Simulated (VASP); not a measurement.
Wanted: the native input for a VASP 6.6.1 run.

| Quantity | Value |
| --- | --- |
| Task | relaxation of shape and atoms at fixed volume |
| Functional | PBE |
| Potentials or basis | VASP PAW PBE potentials, release 64 (Co, Sn_d) |
| Cutoff | 600 eV |
| k mesh | 12 × 12 × 8 |
| Occupations | gaussian, width 0.1 eV |
| Spin | no spin polarisation |
| Dipole correction | no |
| Further INCAR settings | ALGO = Fast; EDIFF = 1e-07; IBRION = 2; EDIFFG = -0.01; NSW = 50; ISIF = 4 |

The structure of CoSn lies in POSCAR:

```
CoSn
1.0
    5.4675593762      0.0000000000      0.0000000000
   -2.7337796881      4.7350453165      0.0000000000
    0.0000000000      0.0000000000      4.3668418518
Co Sn
3 3
Direct
    0.0000000000      0.5000000000      0.0000000000
    0.5000000000      0.5000000000      0.0000000000
    0.5000000000      0.0000000000      0.0000000000
    0.6666666667      0.3333333333      0.5000000000
    0.3333333333      0.6666666667      0.5000000000
    0.0000000000      0.0000000000      0.0000000000
```

The input as run:

INCAR

```
SYSTEM = CoSn
PREC     = Accurate       ! precision mode
ENCUT    = 600            ! plane-wave cutoff, eV
EDIFF    = 1E-7           ! SCF threshold, eV
ISMEAR   = 0              ! smearing method
SIGMA    = 0.1            ! smearing width, eV
LREAL    = .FALSE.        ! projectors in reciprocal space
LASPH    = .TRUE.         ! aspherical terms in the spheres
NELM     = 60             ! most SCF steps
ALGO     = Fast           ! electronic algorithm
ISIF     = 4              ! what is computed and relaxed
LWAVE    = .FALSE.        ! write WAVECAR
LCHARG   = .FALSE.        ! write CHGCAR
GGA      = PE             ! functional
IBRION   = 2              ! ionic algorithm
NSW      = 50             ! ionic steps
EDIFFG   = -0.01          ! ionic threshold
```

KPOINTS

```
regular mesh
0
G
  12 12 8
  0 0 0
```

Potentials or basis: VASP PAW PBE potentials, release 64 (Co, Sn_d).

Command:

```sh
$ cat potpaw_PBE.64/Co/POTCAR potpaw_PBE.64/Sn_d/POTCAR > POTCAR
$ mpirun -np 1 vasp_std > vasp.out
```

It gave:

```yaml
Pressure_after_relaxing: -9.7 GPa
Band_gap_on_the_k_mesh: zero (an odd number of electrons rules out a gap without spin polarisation)
```

Caveat: the relaxation stopped at its first step, so nothing moved; spin-orbit coupling is left out, which moves the levels of the heavy elements; the run has no spin polarisation.

It took 23 min on 1 thread of Oxide Virtual Turin-like Processor (shared host), peak memory 0.55 GiB.
